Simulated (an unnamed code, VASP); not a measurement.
ScAl5N6: VASP beside the unnamed code

```
Sc Al N
1.0
     2.92532    0.00000    0.00000
     0.00000    4.20107    0.00000
     0.00000    0.00000    8.79310
Sc Al N
1 5 6
Direct
  0.50000 0.50000 0.50000
  0.00000 0.00000 0.00000
  0.00000 0.00000 0.32649
  0.00000 0.00000 0.67351
  0.50000 0.50000 0.83807
  0.50000 0.50000 0.16193
  0.00000 0.50000 0.31784
  0.00000 0.50000 0.68216
  0.50000 0.00000 0.83595
  0.00000 0.50000 0.00000
  0.50000 0.00000 0.16405
  0.50000 0.00000 0.50000
```

Alike in both runs: functional PBE; k mesh 6 × 4 × 2; occupations gaussian, width 0.1 eV; no spin polarisation.

The unnamed code relaxed the structure, and its values are those at the end. VASP's run is a single point on that final structure, the one shown.

```csv
,VASP,unnamed code
version,VASP 6.6.1,unnamed code
potentials or method,"VASP PAW PBE potentials, release 64 (Sc_sv, Al, N)","scalar-relativistic, plane waves, PAW"
plane-wave cutoff (eV),600,420
valence electrons in the cell,56,56
```

```tsv
	VASP	unnamed code	unnamed code less VASP
gap on the k mesh at the Fermi level (eV)	1.87	1.89	+0.015
least direct gap on the mesh (eV)	1.87	1.89	+0.015
pressure (GPa)	0.0	0.0	-0.01
rms of the force components (eV/Å)	0.018	0.001	-0.0169
```

The functional is the same, so the differences come from potentials, cutoffs and numerics.

Run times:

|  | VASP | unnamed code |
| --- | --- | --- |
| wall time | not given | 205 s |
| run on | 1 core | 1 thread |
| processor | virtual AMD Turin | Intel Xeon at 2.5 GHz (Skylake/Cascade Lake) |
| launch command | `mpirun -np 1 vasp_std > vasp.out` | `dft run input.yaml --threads 1 --pin off --max-ram 2560MiB --backend cpu --events-out ev --progress --plain --runs-dir out` |

Each run was timed once on a shared host, so it is rough. The unnamed code's time covers its whole relaxation, of 10 steps. The unnamed code was a development build.
